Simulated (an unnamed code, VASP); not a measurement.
## Two plane-wave programs on BeV

Contents of INCAR:

```
PREC = Accurate ; ENCUT = 600
EDIFF = 1E-6 ; ISMEAR = 0
SIGMA = 0.1 ; LREAL = F
LASPH = T ; NELM = 100
ALGO = Fast ; ISIF = 3
LWAVE = F ; LCHARG = F
GGA = PE ; IBRION = 2
NSW = 90 ; EDIFFG = -0.04
```

KPOINTS

```
Automatic mesh
0
Gamma
  6 6 6
```

Contents of POSCAR:

```
BeV
1.0
    0.0000000000      2.1828140634      2.1828140634
    2.1828140634      0.0000000000      2.1828140634
    2.1828140634      2.1828140634      0.0000000000
Be V
1 1
Direct
    0.0000000000      0.0000000000      0.0000000000
    0.5000000000      0.5000000000      0.5000000000
```

Input for the unnamed code:

```yaml
crystal:
  lattice:
    - [0.0, 2.1828140634, 2.1828140634]
    - [2.1828140634, 0.0, 2.1828140634]
    - [2.1828140634, 2.1828140634, 0.0]
  atoms:
    - { symbol: Be, position: [0.0, 0.0, 0.0] }
    - { symbol: V, position: [0.5, 0.5, 0.5] }
basis:
  ecutwfc: 420
kpoints:
  mp_grid: { grid: [6, 6, 6] }
hamiltonian:
  xc: pbe
scf:
  occupations: { method: gaussian, width: 0.1 }
  lower_state_search: "off"
output:
  forces: true
  stress: true
  eigenvalues: true
relax:
  adjacent_minimum: "off"
  f_tol: 0.04
  max_steps: 70
  cell: { stress_tol: 0.4 }
```

Alike in both runs: task relaxation of cell and atoms; functional PBE; k mesh 6 × 6 × 6; occupations gaussian, width 0.1 eV; no spin polarisation.

|  | VASP | unnamed code |
| --- | --- | --- |
| version | VASP 6.6.1 | unnamed code |
| potentials or method | VASP PAW PBE potentials, release 64 (Be, V_sv) | scalar-relativistic, plane waves, PAW |
| plane-wave cutoff (eV) | 600 | 420 |
| valence electrons in the cell | 15 | 15 |

```tsv
	VASP	unnamed code	unnamed code less VASP
gap on the k mesh at the Fermi level, each at its own relaxed structure (eV)	none	none	-
relaxed volume (Å³/atom)	11.67	11.64	-0.031
relaxed length of the cell vector where the two differ most in proportion (Å)	3.207	3.205	-0.0028
```

A gap of «none» marks a metal or a gap that the smearing closes.

The k mesh is coarse, so the values compare programs but aren't converged.

How long it took:

- unnamed code: 2.8 s of wall time on 1 thread of an Arm Neoverse V2, started by `dft run input.yaml --threads 1 --pin off --max-ram 2560MiB --backend cpu --events-out ev --progress --plain --runs-dir out`.

Each run was timed once on a shared host, so it is rough. The unnamed code's time covers its whole relaxation, of 5 steps. The unnamed code was a development build. These times show the scale of the cost.
